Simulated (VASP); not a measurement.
## TiO2: electric field gradients with PBE

The system is TiO2.

```xyz
6
Lattice="-1.8994 1.8994 4.8502 1.8994 -1.8994 4.8502 1.8994 1.8994 -4.8502" Properties=species:S:1:pos:R:3 pbc="T T T"
Ti    0.0000    0.0000    0.0000
Ti    0.0000    1.8994    2.4251
O     0.0000    0.0000    2.0027
O     0.0000    1.8994    4.4278
O     0.0000    1.8994    0.4224
O     0.0000    0.0000    7.6976
```

| Property | Result |
| --- | --- |
| Program | VASP 6.6.1 |
| Task | electric field gradients |
| Functional | PBE |
| Potentials or basis | VASP PAW PBE potentials, release 64 (Ti_sv, O) |
| Cutoff | 520 eV |
| k mesh | 8 × 8 × 8 |
| Occupations | gaussian, width 0.05 eV |
| Spin | no spin polarisation |
| Dipole correction | no |
| Further INCAR settings | ALGO = Normal; EDIFF = 1e-08; NBANDS = 33 |

The pressure is 0.7 GPa, the largest force is 0.018 eV/Å and the band gap on the k mesh is 2.14 eV (least direct gap 2.41 eV). The largest electric field gradient by atom is Ti +11.1; O +18.1 V/Å².

Forces on the atoms (eV/Å):
```
Ti   0.000  0.000  0.000
Ti   0.000  0.000  0.000
O    0.000  0.000  0.018
O    0.000  0.000  0.018
O    0.000  0.000 -0.018
O    0.000  0.000 -0.018
```

Levels at points of the mesh, in eV from the valence-band top:
```
           k point  band 22  band 23  band 24  band 25  band 26  band 27
(0.00, 0.00, 0.00)    -0.76    -0.39    -0.39     2.14     2.80     3.99
(0.50, 0.00, 0.00)    -0.85    -0.82    -0.61     3.21     3.48     3.54
(0.50, 0.50, 0.00)    -1.95    -0.02    -0.02     3.24     3.24     3.71
(0.50, 0.50, 0.50)    -1.21    -0.07    -0.07     2.46     2.46     3.72
```

Electric field gradients, principal values (V/Å²):
| atom | least | middle | greatest (by size) |
| --- | --- | --- | --- |
| 1 Ti | -5.536 | -5.537 | 11.073 |
| 2 Ti | -5.536 | -5.537 | 11.073 |
| 3 O | -5.690 | -12.382 | 18.073 |
| 4 O | -5.690 | -12.382 | 18.073 |
| 5 O | -5.690 | -12.382 | 18.073 |
| 6 O | -5.690 | -12.382 | 18.073 |

It took 9 min on 1 thread of Oxide Virtual Turin-like Processor, on a shared host, peak memory 0.27 GiB.

Caveat: without QUAD_EFG the Cq values of the log hold for a quadrupole moment of 1 mb, not for the nuclei. A k mesh can miss the band edges.
